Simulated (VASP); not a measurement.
Write the native input for VASP 6.6.1 that does the following.

| Property | Result |
| --- | --- |
| Task | single point |
| Functional | PBE |
| Dispersion | D3(BJ) |
| Potentials or basis | VASP PAW PBE potentials, release 64 (B, As) |
| Cutoff | 420 eV |
| k mesh | 9 × 9 × 1 |
| Occupations | gaussian, width 0.05 eV |
| Spin | no spin polarisation |
| Dipole correction | yes |
| Further INCAR settings | ALGO = Normal; EDIFF = 1e-06; NBANDS = 16; NELMDL = -8 |

The structure of BAs lies in POSCAR:

```
BAs
1.0
    3.3752581598      0.0000000000      0.0000000000
   -1.6876290799      2.9230593107      0.0000000000
    0.0000000000      0.0000000000     17.5000000000
B As
2 2
Direct
    0.3333333333      0.6666666667      0.2571428571
    1.0000000000      0.0000000000      0.4274285714
    0.6666666667      0.3333333333      0.2571428571
    1.3333333333     -0.3333333333      0.4274285714
```

One way to write it, as run:

INCAR

```
PREC     = Accurate       # precision mode
ENCUT    = 420            # plane-wave cutoff, eV
EDIFF    = 1E-6           # SCF threshold, eV
ISMEAR   = 0              # smearing method
SIGMA    = 0.05           # smearing width, eV
LREAL    = False          # projectors in reciprocal space
LASPH    = True           # aspherical terms in the spheres
NELM     = 120            # most SCF steps
ALGO     = Normal         # electronic algorithm
ISIF     = 2              # what is computed and relaxed
LWAVE    = False          # write WAVECAR
LCHARG   = True           # write CHGCAR
LDIPOL   = True         
IDIPOL   = 3            
DIPOL    = 0.5 0.5 0.342
GGA      = PE             # functional
IVDW     = 12             # dispersion correction
LELF     = True           # ELF
LVHAR    = True         
LVACPOTAV= True         
NBANDS   = 16             # bands
GGA_COMPAT= False        
NELMDL   = -8
```

KPOINTS

```
regular mesh
0
Gamma
  9 9 1
```

Potentials or basis: VASP PAW PBE potentials, release 64 (B, As).

Launch:

```bash
$ cat potpaw_PBE.64/B/POTCAR potpaw_PBE.64/As/POTCAR > POTCAR
$ mpirun -np 1 vasp_std > vasp.out
```

It gave:

```yaml
Largest_force: 0.714 eV/Å
Band_gap_on_the_k_mesh: 0.58 eV, direct
Dispersion_energy_per_atom: -0.212 eV
```

Wall time 93 s on 1 thread of Intel Xeon 8259CL, on a shared host, peak memory 0.25 GiB.
